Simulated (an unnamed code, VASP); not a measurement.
BaZrO3 in VASP and in the unnamed code

INCAR

```
PREC     = Accurate       # precision mode
ENCUT    = 1340           # plane-wave cutoff, eV
EDIFF    = 1E-6           # SCF threshold, eV
ISMEAR   = 0              # smearing method
SIGMA    = 0.05           # smearing width, eV
LREAL    = F              # projectors in reciprocal space
LASPH    = T              # aspherical terms in the spheres
NELM     = 120            # most SCF steps
ALGO     = Normal         # electronic algorithm
ISIF     = 2              # what is computed and relaxed
LWAVE    = F              # write WAVECAR
LCHARG   = T              # write CHGCAR
GGA      = PE             # functional
LELF     = T              # ELF
LVHAR    = T            
NBANDS   = 28             # bands
GGA_COMPAT= F
```

The input KPOINTS:

```
Automatic mesh
0
Gamma
  6 6 6
```

POSCAR

```
BaZrO3
1.0
    4.2053111333      0.0000000000      0.0000000000
    0.0000000000      4.2053111333      0.0000000000
    0.0000000000      0.0000000000      4.1635368263
Ba Zr O
1 1 3
Direct
    0.0000000000      0.0000000000      0.0000000000
    0.5000000000      0.5000000000      0.5000000000
    0.0000000000      0.5000000000      0.5000000000
    0.5000000000      0.0000000000      0.5000000000
    0.5000000000      0.5000000000      0.0000000000
```

Input for the unnamed code:

```yaml
crystal:
  lattice:
    - [4.205311133333334, 0.0, 0.0]
    - [0.0, 4.205311133333334, 0.0]
    - [0.0, 0.0, 4.163536826304345]
  atoms:
    - { symbol: Ba, position: [0.0, 0.0, 0.0] }
    - { symbol: Zr, position: [0.5, 0.5, 0.5] }
    - { symbol: O, position: [0.0, 0.5, 0.5] }
    - { symbol: O, position: [0.5, 0.0, 0.5] }
    - { symbol: O, position: [0.5, 0.5, 0.0] }
basis:
  ecutwfc: 520.0
kpoints:
  mp_grid:
    grid: [6, 6, 6]
hamiltonian:
  xc: pbe
  pseudopotentials:
    kind: paw
scf:
  occupations:
    method: gaussian
    width: 0.05
output:
  stress: true
```

Alike in both runs: task single point; functional PBE; k mesh 6 × 6 × 6; occupations gaussian, width 0.05 eV; no spin polarisation.

|  | VASP | unnamed code |
| --- | --- | --- |
| version | VASP 6.6.1 | unnamed code |
| potentials or method | VASP PAW PBE potentials, release 64 (Ba_sv, Zr_sv, O_h), cutoff 1340 eV | plane waves, PAW |
| valence electrons in the cell | 40 | 40 |

VASP gave:

| Property | Result |
| --- | --- |
| pressure (GPa) | 5.0 |
| traceless stress, the component that is largest in VASP (GPa) | 1.64 |

Question: Estimate the unnamed code's values.

Answer: Pressure (GPa): 4.1; traceless stress, the component that is largest in VASP (GPa): 1.60.

Spin-orbit coupling is off throughout.
